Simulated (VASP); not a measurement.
Crystal: MgCdO.

```
CELL_PARAMETERS angstrom
3.16902 0.00000 0.00000
0.00000 3.40777 0.00000
0.00000 0.00000 4.84590
ATOMIC_POSITIONS crystal
Mg 0.00000 0.50000 0.40692
Cd 0.50000 0.00000 0.95980
O 0.50000 0.50000 0.63328
```

Base run:

- Program: VASP 6.6.1
- Functional: PBE
- Potentials or basis: VASP PAW PBE potentials, release 64 (Mg, Cd, O)
- Cutoff: 520 eV
- k mesh: 6 × 6 × 4
- Occupations: gaussian, width 0.1 eV
- Spin: no spin polarisation

Its results: band gap on the k mesh zero (band 10 reaches 3.57 eV, above the bottom of band 11 at 1.70 eV); pressure 0.2 GPa; largest force 0.069 eV/Å.

Task: The run is repeated on the same cell with these changes: potentials or basis from VASP PAW PBE potentials, release 64 (Mg, Cd, O) to VASP PAW PBE potentials, release 64 (Mg_sv, Cd_sv_GW, O); cutoff from 520 eV to 600 eV; further incar settings from ALGO = Normal; EDIFF = 1e-06; NBANDS = 17 to ALGO = Normal; EDIFF = 1e-06; NBANDS = 25; valence electrons from 20 to 36. What comes out?

Result: Band gap on the k mesh zero (band 18 reaches 4.95 eV, above the bottom of band 19 at 3.10 eV); pressure -0.3 GPa; largest force 0.044 eV/Å.

Caveats: the cutoff is under 1.25 times the usual one of these potentials, so pressure, stress and relaxed cells hold a basis-set (Pulay) error (some runs).

Cost: of two timed runs behind this (PBE single point; inputs of 3 atoms), the shorter took 38 s of wall time and the longer 44 s, on one MPI rank of AMD EPYC 9R45 (Zen 5) or Intel Xeon Platinum 8259CL (Skylake/Cascade Lake). Launch command: `mpirun -np 1 vasp_std > vasp.out`. The hosts were shared with other jobs, which can slow a run.
